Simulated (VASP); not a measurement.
# Tb3Au (Fm-3m) in VASP: single point with PBE

Aim: the single point of Tb3Au with PBE.

All numbers are computed with VASP 6.6.1; they aren't measurements. Logs are shortened: lines on timing, memory, paths and dates and some standing lists are left out, and cuts for length are marked.

## Step 1: The cell of the first run

The structure is cubic, space group Fm-3m (No. 225). Conventional cell: a = 7.436 Å, b = 7.436 Å, c = 7.436 Å, α = 90.00°, β = 90.00°, γ = 90.00°. Tb (site symmetry -43m) has 10 Tb at 3.22 to 3.72 Å and 4 Au at 3.22 Å within 4.2 Å. Tb (site symmetry m-3m) has 8 Tb at 3.22 Å and 6 Au at 3.72 Å within 4.2 Å. Au (site symmetry m-3m) has 14 Tb at 3.22 to 3.72 Å within 4.2 Å.

The cell was generated, and may not be a known phase.

## Step 2: Single point, PBE

INCAR reads:

```
SYSTEM = Tb3Au
PREC = Accurate
ENCUT = 690
EDIFF = 1E-6
ISMEAR = 0
SIGMA = 0.1
LREAL = .FALSE.
LASPH = .TRUE.
NELM = 300
ALGO = All
ISIF = 2
LWAVE = .FALSE.
LCHARG = .FALSE.
GGA = PE
NBANDS = 42
GGA_COMPAT = .FALSE.
LMAXMIX = 6
ISEARCH = 1
KPAR = 4
```

KPOINTS reads:

```
regular mesh
0
G
  4 4 4
  0 0 0
```

POSCAR reads:

```
Tb3Au
1.0
    0.0000000000      3.7182388000      3.7182388000
    3.7182388000      0.0000000000      3.7182388000
    3.7182388000      3.7182388000      0.0000000000
Tb Au
3 1
Direct
    0.2500000000      0.2500000000      0.2500000000
    0.7500000000      0.7500000000      0.7500000000
    0.0000000000      0.0000000000      0.0000000000
    0.5000000000      0.5000000000      0.5000000000
```

Potentials or basis: VASP PAW PBE potentials, release 64 (Tb, Au).

On the command line:

```console
cat potpaw_PBE.64/Tb/POTCAR potpaw_PBE.64/Au/POTCAR > POTCAR
mpirun -np 4 vasp_std > vasp.out
```

OUTCAR:

```text
SYSTEM = Tb3Au
   PREC = Accurate
   ENCUT = 690
   EDIFF = 1E-6
   ISMEAR = 0
   LREAL = .FALSE.
   LASPH = .TRUE.
   NELM = 300
   ISIF = 2
   GGA = PE

 ion  position               nearest neighbor table
   1  0.250  0.250  0.250-   3 3.22   3 3.22   3 3.22   3 3.22   4 3.22   4 3.22   4 3.22   4 3.22

   2  0.750  0.750  0.750-   4 3.22   4 3.22   4 3.22   3 3.22   4 3.22   3 3.22   3 3.22   3 3.22

   3  0.000  0.000  0.000-   2 3.22   2 3.22   2 3.22   1 3.22   2 3.22   1 3.22   1 3.22   1 3.22

   4  0.500  0.500  0.500-   1 3.22   1 3.22   1 3.22   1 3.22   2 3.22   2 3.22   2 3.22   2 3.22

  LATTYP: Found a face centered cubic cell.
 ALAT       =     7.4364776000

  Lattice vectors:

 A1 = (   0.0000000000,   3.7182388000,   3.7182388000)
 A2 = (   3.7182388000,   0.0000000000,   3.7182388000)
 A3 = (   3.7182388000,   3.7182388000,   0.0000000000)

Analysis of symmetry for initial positions (statically):
=====================================================================
 Subroutine PRICEL returns:
 Original cell was already a primitive cell.

 Routine SETGRP: Setting up the symmetry group for a
 face centered cubic supercell.

 Subroutine GETGRP returns: Found 48 space group operations
 (whereof 48 operations were pure point group operations)
 out of a pool of 48 trial point group operations.

The static configuration has the point symmetry O_h .

Analysis of symmetry for dynamics (positions and initial velocities):
=====================================================================
 Subroutine PRICEL returns:
 Original cell was already a primitive cell.

 Routine SETGRP: Setting up the symmetry group for a
 face centered cubic supercell.

 Subroutine GETGRP returns: Found 48 space group operations
 (whereof 48 operations were pure point group operations)
 out of a pool of 48 trial point group operations.

The dynamic configuration has the point symmetry O_h .

 Subroutine INISYM returns: Found 48 space group operations
 (whereof 48 operations are pure point group operations),
 and found     1 'primitive' translations

----------------------------------------------------------------------------------------

                                     Primitive cell

  volume of cell :     102.8115

  direct lattice vectors                    reciprocal lattice vectors
     0.000000000  3.718238800  3.718238800    -0.134472267  0.134472267  0.134472267
     3.718238800  0.000000000  3.718238800     0.134472267 -0.134472267  0.134472267
     3.718238800  3.718238800  0.000000000     0.134472267  0.134472267 -0.134472267

  length of vectors
     5.258383739  5.258383739  5.258383739     0.232912798  0.232912798  0.232912798

  position of ions in fractional coordinates (direct lattice)
     0.250000000  0.250000000  0.250000000
     0.750000000  0.750000000  0.750000000
     0.000000000  0.000000000  0.000000000
     0.500000000  0.500000000  0.500000000

  ion indices of the primitive-cell ions
   primitive index   ion index
                 1           1
                 2           2
                 3           3
                 4           4

----------------------------------------------------------------------------------------

 KPOINTS: regular mesh

Automatic generation of k-mesh.
 Grid dimensions read from file:
 generate k-points for:    4    4    4

 Generating k-lattice:

  Cartesian coordinates                     Fractional coordinates (reciprocal lattice)
    -0.033618067  0.033618067  0.033618067     0.250000000  0.000000000  0.000000000
     0.033618067 -0.033618067  0.033618067     0.000000000  0.250000000  0.000000000
     0.033618067  0.033618067 -0.033618067     0.000000000  0.000000000  0.250000000

  Length of vectors
     0.058228200  0.058228200  0.058228200

  Shift w.r.t. Gamma in fractional coordinates (k-lattice)
     0.000000000  0.000000000  0.000000000

 Subroutine IBZKPT returns following result:
 ===========================================

 Found      8 irreducible k-points:

 Following reciprocal coordinates:
            Coordinates               Weight
  0.000000  0.000000  0.000000      1.000000
  0.250000  0.000000  0.000000      8.000000
  0.500000  0.000000  0.000000      4.000000
  0.250000  0.250000  0.000000      6.000000
  0.500000  0.250000  0.000000     24.000000
 -0.250000  0.250000  0.000000     12.000000
  0.500000  0.500000  0.000000      3.000000
 -0.250000  0.500000  0.250000      6.000000
   k-points           NKPTS =      8   k-points in BZ     NKDIM =      8   number of bands    NBANDS=     42
   number of dos      NEDOS =    301   number of ions     NIONS =      4
   total plane-waves  NPLWV = 110592
   dimension x,y,z NGX =    48 NGY =   48 NGZ =   48
   dimension x,y,z NGXF=    96 NGYF=   96 NGZF=   96
   ions per type =               3   1
   NGX,Y,Z   is equivalent  to a cutoff of  15.18, 15.18, 15.18 a.u.
   NGXF,Y,Z  is equivalent  to a cutoff of  30.35, 30.35, 30.35 a.u.
 SYSTEM =  Tb3Au
   PREC   = accura    normal or accurate (medium, high low for compatibility)
   ISTART =      0    job   : 0-new  1-cont  2-samecut
   ICHARG =      2    charge: 1-file 2-atom 10-const
   ISPIN  =      1    spin polarized calculation?
   LNONCOLLINEAR =      F non collinear calculations
   LSORBIT =      F    spin-orbit coupling
   LASPH  =      T    aspherical Exc in radial PAW
   ENCUT  =  690.0 eV  50.71 Ry    7.12 a.u.  11.26 11.26 11.26*2*pi/ulx,y,z
   NELM   =    300;   NELMIN=  2; NELMDL= -5     # of ELM steps
   EDIFF  = 0.1E-05   stopping-criterion for ELM
   LREAL  =      F    real-space projection
   EDIFFG = 0.1E-04   stopping-criterion for IOM
   NSW    =      0    number of steps for IOM
   IBRION =     -1    ionic relax: 0-MD 1-quasi-New 2-CG
   NFREE  =      0    steps in history (QN), initial steepest desc. (CG)
   ISIF   =      2    stress and relaxation
   ISYM   =      2    0-nonsym 1-usesym 2-fastsym
   POTIM  = 0.5000    time-step for ionic-motion
   TEBEG  =    0.0;   TEEND  =   0.0 temperature during run
   PSTRESS=    0.0 pullay stress
   NELECT =      68.0000    total number of electrons
   NUPDOWN=      -1.0000    fix difference up-down
   EMIN   =  10.00;   EMAX   =-10.00  energy-range for DOS
   EFERMI =   0.00;   METHOD = LEGACY
   ISMEAR =     0;   SIGMA  =   0.10  broadening in eV -4-tet -1-fermi 0-gaus
   EFERMI_NEDOS =   21; number of points for ismear=-14 and -15
   IALGO  =     58    algorithm
   IMIX   =      4    mixing-type and parameters
     AMIX     =   0.40;   BMIX     =  1.00
     AMIX_MAG =   1.60;   BMIX_MAG =  1.00
  volume/ion in A,a.u.               =      25.70       173.45
  Fermi-wavevector in a.u.,A,eV,Ry     =   1.426365  2.695438 27.681267  2.034516
  Thomas-Fermi vector in A             =   2.546649
   LORBIT       =      0    0 simple, 1 ext, 2 COOP (PROOUT), +10 PAW based schemes
   GGA     = PE    functional components
   LHFCALC =     F    Hartree Fock is set to
   AEXX    =    0.0000 exact exchange contribution
   IVDW    =     0    specifies the selected vdW correction
   LEPSILON=     F    determine dielectric tensor
   LRPA    =     F    only Hartree local field effects (RPA)
 non-spin polarized calculation
 Gauss-broadening in eV      SIGMA  =   0.10
  energy-cutoff  :      690.00
  volume of cell :      102.81
 maximum number of plane-waves:      4279
 NGX is ok and might be reduce to    48

 number of electron      68.0000012 magnetization

 Free energy of the ion-electron system (eV)
  ---------------------------------------------------
  ext. energy  EPLUGINS =         0.00000000
  ---------------------------------------------------
  free energy    TOTEN  =       -17.29490687 eV

  energy without entropy =      -16.76336931  energy(sigma->0) =      -17.02913809

 E-fermi :   4.2984     XC(G=0): -10.9211

 val. band max:        4.2843567068   @ k =  -0.2500   0.5000   0.2500
 cond. band min:       4.2908326516   @ k =   0.5000   0.0000   0.0000
 fundamental gap:      0.0064759448
 Fermi energy:         4.2984076053

 k-point     1 :       0.0000    0.0000    0.0000
  band No.  band energies     occupation
      1     -39.4196      2.00000
      2     -39.2224      2.00000
      3     -39.1770      2.00000
      4     -16.8692      2.00000
      5     -16.8692      2.00000
      6     -16.8692      2.00000
[... 34 lines left out ...]
     41       4.4124      0.10340
     42       4.4261      0.06961

 k-point     2 :       0.2500    0.0000    0.0000
  band No.  band energies     occupation
      1     -39.3945      2.00000
      2     -39.2292      2.00000
      3     -39.1962      2.00000
      4     -16.9485      2.00000
      5     -16.9485      2.00000
      6     -16.9484      2.00000
[... 34 lines left out ...]
     41       4.4439      0.03315
     42       4.4439      0.03279

 k-point     3 :       0.5000    0.0000    0.0000
  band No.  band energies     occupation
      1     -39.3606      2.00000
      2     -39.2451      2.00000
      3     -39.2148      2.00000
      4     -17.0040      2.00000
      5     -17.0040      2.00000
      6     -16.9325      2.00000
[... 34 lines left out ...]
     41       4.4288      0.05418
     42       4.4288      0.05405

 k-point     4 :       0.2500    0.2500    0.0000
  band No.  band energies     occupation
      1     -39.3853      2.00000
      2     -39.2298      2.00000
      3     -39.2049      2.00000
      4     -17.0462      2.00000
      5     -17.0462      2.00000
      6     -16.8278      2.00000
[... 34 lines left out ...]
     41       4.8763      0.00000
     42       4.8908      0.00000

 k-point     5 :       0.5000    0.2500    0.0000
  band No.  band energies     occupation
      1     -39.3484      2.00000
      2     -39.2422      2.00000
      3     -39.2300      2.00000
      4     -17.0897      2.00000
      5     -17.0776      2.00000
      6     -16.8552      2.00000
[... 34 lines left out ...]
     41       4.3864      0.18374
     42       4.8659      0.00000

 k-point     6 :      -0.2500    0.2500    0.0000
  band No.  band energies     occupation
      1     -39.3622      2.00000
      2     -39.2373      2.00000
      3     -39.2209      2.00000
      4     -17.0214      2.00000
      5     -17.0091      2.00000
      6     -16.9651      2.00000
[... 34 lines left out ...]
     41       4.4936      0.00455
     42       4.5727      0.00008

 k-point     7 :       0.5000    0.5000    0.0000
  band No.  band energies     occupation
      1     -39.3314      2.00000
      2     -39.2523      2.00000
      3     -39.2372      2.00000
      4     -17.1576      2.00000
      5     -17.1576      2.00000
      6     -16.6817      2.00000
[... 34 lines left out ...]
     41       4.5238      0.00131
     42       4.5289      0.00089

 k-point     8 :      -0.2500    0.5000    0.2500
  band No.  band energies     occupation
      1     -39.3314      2.00000
      2     -39.2448      2.00000
      3     -39.2448      2.00000
      4     -17.1748      2.00000
      5     -16.9415      2.00000
      6     -16.9415      2.00000
[... 34 lines left out ...]
     41       4.3913      0.16228
     42       4.4333      0.04925

------------------------ aborting loop because EDIFF is reached ----------------------------------------

  FORCE on cell =-STRESS in cart. coord.  units (eV):
  Direction    XX          YY          ZZ          XY          YZ          ZX
  --------------------------------------------------------------------------------------
  -------------------------------------------------------------------------------------
  Total       -1.8986002     -1.8986002     -1.8986002     -0.0000000     -0.0000000      0.0000000
  in kB      -29.5870914    -29.5870914    -29.5870914     -0.0000000     -0.0000000      0.0000000
  external PRESSURE =     -29.5870914 kB  Pullay stress =       0.0000000 kB

 VOLUME and BASIS-vectors are now :
 -----------------------------------------------------------------------------
  energy-cutoff  :      690.00
  volume of cell :      102.81
      direct lattice vectors                 reciprocal lattice vectors
     0.000000000  3.718238800  3.718238800    -0.134472267  0.134472267  0.134472267
     3.718238800  0.000000000  3.718238800     0.134472267 -0.134472267  0.134472267
     3.718238800  3.718238800  0.000000000     0.134472267  0.134472267 -0.134472267

 POSITION                                       TOTAL-FORCE (eV/Angst)
 -----------------------------------------------------------------------------------
      1.85912      1.85912      1.85912        -0.000000      0.000000      0.000000
      5.57736      5.57736      5.57736         0.000000     -0.000000     -0.000000
      0.00000      0.00000      0.00000         0.000000      0.000000      0.000000
      3.71824      3.71824      3.71824         0.000000      0.000000      0.000000
 -----------------------------------------------------------------------------------
    total drift:                               -0.000000     -0.000000      0.000000

  FREE ENERGIE OF THE ION-ELECTRON SYSTEM (eV)
  ---------------------------------------------------
  free  energy   TOTEN  =       -17.2949068670 eV

  energy  without entropy=      -16.7633675945  energy(sigma->0) =      -17.02913723
```

Wall time 16 min (4 MPI ranks of Intel Xeon Platinum 8259CL at 2.50GHz (Skylake/Cascade Lake), shared host); peak memory 0.39 GiB.

Results:

```
Free energy            : -17.2949 eV
Pressure               : -3.0 GPa
Band gap on the k mesh : zero (bands 34 and 35 overlap by 0.05 eV)
```

Levels at points of the mesh, in eV from the Fermi level:
```csv
k point,band 29,band 30,band 31,band 32,band 33,band 34,band 35,band 36,band 37,band 38
"(0.00, 0.00, 0.00)",-0.09,0.01,0.01,0.01,0.03,0.03,0.03,0.09,0.09,0.09
"(0.50, 0.00, 0.00)",-0.10,-0.09,-0.09,-0.09,-0.01,0.00,0.03,0.03,0.05,0.05
"(0.50, 0.50, 0.00)",-0.13,-0.13,-0.11,-0.02,-0.02,0.02,0.03,0.03,0.05,0.05
```

Caveat: the k points lie up to 0.37 Å⁻¹ apart; spin-orbit coupling is left out, which moves the levels of the heavy elements; semilocal functionals describe open f shells poorly, which spoils levels, moments and volumes.
